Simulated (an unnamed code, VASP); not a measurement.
# One calculation of Hf3NbO, two programs

```
CELL_PARAMETERS angstrom
2.77960 1.60480 4.60542
-2.77960 1.60480 4.60542
0.00000 -3.20960 4.60542
ATOMIC_POSITIONS crystal
Hf 0.50000 0.50000 0.00000
Hf 0.00000 0.50000 0.50000
Hf 0.50000 0.00000 0.50000
Nb 0.50000 0.50000 0.50000
O 0.00000 0.00000 0.00000
```

Alike in both runs: functional PBE; k mesh 12 × 12 × 12; occupations gaussian, width 0.1 eV; no spin polarisation.

The unnamed code relaxed the structure, and its values are those at the end. VASP's run is a single point on that final structure, the one shown.

```csv
,VASP,unnamed code
version,VASP 6.6.1,unnamed code
potentials or method,"VASP PAW PBE potentials, release 64 (Hf_pv, Nb_sv, O)","scalar-relativistic, plane waves, PAW"
plane-wave cutoff (eV),600,420
valence electrons in the cell,49,97
```

```tsv
	VASP	unnamed code	unnamed code less VASP
gap on the k mesh at the Fermi level (eV)	none	none	-
pressure (GPa)	-0.4	0.0	+0.42
```

A gap of «none» marks a metal or a gap that the smearing closes. VASP's potentials hold 49 valence electrons a cell and the unnamed code's 97, so a difference there can come from the potentials and not from the codes.

Spin-orbit coupling is off throughout.

How long it took:

- unnamed code: 255 s of wall time on 1 thread of an Intel Xeon at 2.7 GHz, started by `dft run input.yaml --threads 1 --pin off --max-ram 2560MiB --backend cpu --events-out ev --progress --plain --runs-dir out`.

Each run was timed once on a shared host, so it is rough. The unnamed code's time covers its whole relaxation, of 4 steps. The unnamed code was a development build. These times show the scale of the cost.
